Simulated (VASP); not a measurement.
# CuAu3 (P1) in VASP: single point with PBEsol

Aim: the single point of CuAu3 with PBEsol.

Program: VASP 6.6.1. These are calculated values, not measurements. Logs are shortened: lines on timing, memory, paths and dates and some standing lists are left out, and cuts for length are marked.

## 1. The cell of the first run

The typed cell holds 4 atoms: a = 4.959 Å, b = 4.959 Å, c = 4.959 Å, α = 132.66°, β = 132.66°, γ = 69.18°.

## 2. Single point, PBEsol (atoms moved at random)

File INCAR:

```
  ALGO = Fast
  EDIFF = 1E-7
  ENCUT = 520
  GGA = PS
  ISIF = 2
  ISMEAR = -1
  LASPH = True
  LCHARG = False
  LREAL = False
  LWAVE = False
  NBANDS = 30
  NELM = 80
  PREC = Accurate
  SIGMA = 0.05
```

File KPOINTS:

```
k-points
0
Gamma
  9 9 9
```

File POSCAR:

```
CuAu3
1.0
   -1.9906277700      1.9906277700      4.0820992900
    1.9906277700     -1.9906277700      4.0820992900
    1.9906277700      1.9906277700     -4.0820992900
Au Cu
3 1
Direct
    0.5016750000      0.4944680000     -0.0044690000
    0.2602280000      0.7580060000      0.5222870000
    0.7403440000      0.2371850000      0.4856280000
   -0.0096400000     -0.0098010000     -0.0134470000
```

Potentials or basis: VASP PAW PBE potentials, release 64 (Au, Cu).

Launch:

```console
> cat potpaw_PBE.64/Au/POTCAR potpaw_PBE.64/Cu/POTCAR > POTCAR
> mpirun -np 1 vasp_std > vasp.out
```

OUTCAR:

```text
EDIFF = 1E-7
   ENCUT = 520
   GGA = PS
   ISIF = 2
   ISMEAR = -1
   LASPH = True
   LREAL = False
   NELM = 80
   PREC = Accurate

 ion  position               nearest neighbor table
   1  0.502  0.494  0.996-   4 2.79   4 2.80   2 2.81   3 2.82   2 2.82   3 2.83   4 2.84   4 2.84
                             3 2.86   2 2.87   3 2.90   2 2.91
   2  0.260  0.758  0.522-   3 2.71   4 2.79   1 2.81   4 2.81   3 2.81   3 2.82   1 2.82   1 2.87
                             4 2.90   4 2.90   1 2.91   3 2.92
   3  0.740  0.237  0.486-   2 2.71   2 2.81   1 2.82   2 2.82   1 2.83   4 2.84   4 2.85   4 2.85
                             1 2.86   4 2.86   1 2.90   2 2.92
   4  0.990  0.990  0.987-   1 2.79   2 2.79   1 2.80   2 2.81   1 2.84   1 2.84   3 2.84   3 2.85
                             3 2.85   3 2.86   2 2.90   2 2.90

  LATTYP: Found a body centered tetragonal cell.
 ALAT       =     3.9812555400
 C/A-ratio  =     2.0506592702

  Lattice vectors:

 A1 = (  -1.9906277700,   1.9906277700,   4.0820992900)
 A2 = (   1.9906277700,  -1.9906277700,   4.0820992900)
 A3 = (   1.9906277700,   1.9906277700,  -4.0820992900)

Analysis of symmetry for initial positions (statically):
=====================================================================
 Subroutine PRICEL returns:
 Original cell was already a primitive cell.

 Routine SETGRP: Setting up the symmetry group for a
 body centered tetragonal supercell.

 Subroutine GETGRP returns: Found  1 space group operations
 (whereof  1 operations were pure point group operations)
 out of a pool of 16 trial point group operations.

The static configuration has the point symmetry C_1 .

Analysis of symmetry for dynamics (positions and initial velocities):
=====================================================================
 Subroutine PRICEL returns:
 Original cell was already a primitive cell.

 Routine SETGRP: Setting up the symmetry group for a
 body centered tetragonal supercell.

 Subroutine GETGRP returns: Found  1 space group operations
 (whereof  1 operations were pure point group operations)
 out of a pool of 16 trial point group operations.

The dynamic configuration has the point symmetry C_1 .

 Subroutine INISYM returns: Found  1 space group operations
 (whereof  1 operations are pure point group operations),
 and found     1 'primitive' translations

----------------------------------------------------------------------------------------

                                     Primitive cell

[... 89 lines left out ...]
   LNONCOLLINEAR =      F non collinear calculations
   LSORBIT =      F    spin-orbit coupling
   LASPH  =      T    aspherical Exc in radial PAW
   ENCUT  =  520.0 eV  38.22 Ry    6.18 a.u.   9.22  9.22  9.22*2*pi/ulx,y,z
   NELM   =     80;   NELMIN=  2; NELMDL= -5     # of ELM steps
   EDIFF  = 0.1E-06   stopping-criterion for ELM
   LREAL  =      F    real-space projection
   EDIFFG = 0.1E-05   stopping-criterion for IOM
   NSW    =      0    number of steps for IOM
   IBRION =     -1    ionic relax: 0-MD 1-quasi-New 2-CG
   NFREE  =      0    steps in history (QN), initial steepest desc. (CG)
   ISIF   =      2    stress and relaxation
   ISYM   =      2    0-nonsym 1-usesym 2-fastsym
   POTIM  = 0.5000    time-step for ionic-motion
   TEBEG  =    0.0;   TEEND  =   0.0 temperature during run
   PSTRESS=    0.0 pullay stress
   NELECT =      44.0000    total number of electrons
   NUPDOWN=      -1.0000    fix difference up-down
   EMIN   =  10.00;   EMAX   =-10.00  energy-range for DOS
   EFERMI =   0.00;   METHOD = LEGACY
   ISMEAR =    -1;   SIGMA  =   0.05  broadening in eV -4-tet -1-fermi 0-gaus
   EFERMI_NEDOS =   21; number of points for ismear=-14 and -15
   IALGO  =     68    algorithm
   IMIX   =      4    mixing-type and parameters
     AMIX     =   0.40;   BMIX     =  1.00
     AMIX_MAG =   1.60;   BMIX_MAG =  1.00
  volume/ion in A,a.u.               =      16.18       109.16
  Fermi-wavevector in a.u.,A,eV,Ry     =   1.439631  2.720508 28.198580  2.072537
  Thomas-Fermi vector in A             =   2.558465
   LORBIT       =      0    0 simple, 1 ext, 2 COOP (PROOUT), +10 PAW based schemes
   GGA     = PS    functional components
   LHFCALC =     F    Hartree Fock is set to
   AEXX    =    0.0000 exact exchange contribution
   IVDW    =     0    specifies the selected vdW correction
   LEPSILON=     F    determine dielectric tensor
   LRPA    =     F    only Hartree local field effects (RPA)
 non-spin polarized calculation
 RMM-DIIS sequential band-by-band and
  energy-cutoff  :      520.00
  volume of cell :       64.70
 maximum number of plane-waves:      1775
 NGX is ok and might be reduce to    40
   NGX = 19   NGY = 19   NGZ = 19

 number of electron      44.0000000 magnetization

 Free energy of the ion-electron system (eV)
  ---------------------------------------------------
  ext. energy  EPLUGINS =         0.00000000
  ---------------------------------------------------
  free energy    TOTEN  =       -16.11323644 eV

  energy without entropy =      -16.10614867  energy(sigma->0) =      -16.10969255

 E-fermi :   8.5541     XC(G=0): -12.7162

 val. band max:        8.5478023124   @ k =  -0.1111  -0.3333   0.1111
 cond. band min:       8.5673609873   @ k =   0.3333   0.3333   0.2222
 fundamental gap:      0.0195586749
 Fermi energy:         8.5541311541

 k-point     1 :       0.0000    0.0000    0.0000
  band No.  band energies     occupation
      1      -1.0888      2.00000
      2       1.8745      2.00000
      3       2.1164      2.00000
      4       2.3357      2.00000
      5       3.2948      2.00000
      6       3.3282      2.00000
[... 781 lines left out ...]
     29      17.9863      0.00000
     30      18.9751      0.00000

 [... further k-points ...]
[... 5 lines left out ...]
  --------------------------------------------------------------------------------------
  -------------------------------------------------------------------------------------
  Total       -1.5114192     -1.6204604     -1.8125732      0.1595417     -0.2635844      0.2589296
  in kB      -37.4258654    -40.1259507    -44.8830617      3.9505820     -6.5268949      6.4116319
  external PRESSURE =     -40.8116259 kB  Pullay stress =       0.0000000 kB

 VOLUME and BASIS-vectors are now :
 -----------------------------------------------------------------------------
  energy-cutoff  :      520.00
  volume of cell :       64.70
      direct lattice vectors                 reciprocal lattice vectors
    -1.990627770  1.990627770  4.082099290     0.000000000  0.251177045  0.122485997
     1.990627770 -1.990627770  4.082099290     0.251177045  0.000000000  0.122485997
     1.990627770  1.990627770 -4.082099290     0.251177045  0.251177045  0.000000000

 POSITION                                       TOTAL-FORCE (eV/Angst)
 -----------------------------------------------------------------------------------
      1.96739      1.99608      0.00250         0.059986     -0.006616     -0.238286
      2.03057      0.04879      2.02450        -0.553232     -0.529397      0.091094
     -0.03490      1.96831      2.00799         0.456784      0.440909      0.159490
      1.96354      1.96418      4.05763         0.036462      0.095104     -0.012298
 -----------------------------------------------------------------------------------
    total drift:                               -0.000069     -0.000116     -0.000051

  FREE ENERGIE OF THE ION-ELECTRON SYSTEM (eV)
  ---------------------------------------------------
  free  energy   TOTEN  =       -16.1132364375 eV

  energy  without entropy=      -16.1061486666  energy(sigma->0) =      -16.10969255
```

OSZICAR:

```text
N       E                     dE             d eps       ncg     rms          rms(c)
DAV:   1     0.358272029622E+03    0.35827E+03   -0.21568E+04 22412   0.179E+03
[... 11 lines left out ...]
RMM:  13    -0.161133150699E+02    0.10059E-04   -0.69543E-04 26292   0.170E-01    0.153E-01
RMM:  14    -0.161132314383E+02    0.83632E-04   -0.29317E-04 25890   0.149E-01    0.212E-02
RMM:  15    -0.161132362631E+02   -0.48248E-05   -0.53281E-05 28876   0.609E-02    0.665E-03
RMM:  16    -0.161132369893E+02   -0.72617E-06   -0.11803E-05 28849   0.262E-02    0.598E-03
RMM:  17    -0.161132368050E+02    0.18427E-06   -0.30296E-06 27484   0.164E-02    0.480E-03
RMM:  18    -0.161132363876E+02    0.41745E-06   -0.11191E-06 23223   0.975E-03    0.230E-03
RMM:  19    -0.161132364375E+02   -0.49954E-07   -0.58662E-07 20748   0.602E-03
   1 F= -.16113236E+02 E0= -.16109693E+02  d E =-.708777E-02
```

Run time: 27 min. Hardware: 1 thread of Intel Xeon Platinum 8488C (Sapphire Rapids), shared host; peak memory 0.72 GiB.

Results:

```
Free energy            : -16.1132 eV
Pressure               : -4.1 GPa
Largest force          : 0.771 eV/Å
Band gap on the k mesh : zero (bands 22 and 23 overlap by 4.04 eV)
```

Forces in eV/Å, atoms in the order of the input:
```
Au   0.060 -0.007 -0.238
Au  -0.553 -0.529  0.091
Au   0.457  0.441  0.159
Cu   0.036  0.095 -0.012
```

Caveat: the cell differs from its parent crystal (atoms moved at random); the cell stands under tension; the PAW data sets were made with another functional, which shifts forces and pressure a little; spin-orbit coupling is left out, which moves the levels of the heavy elements.
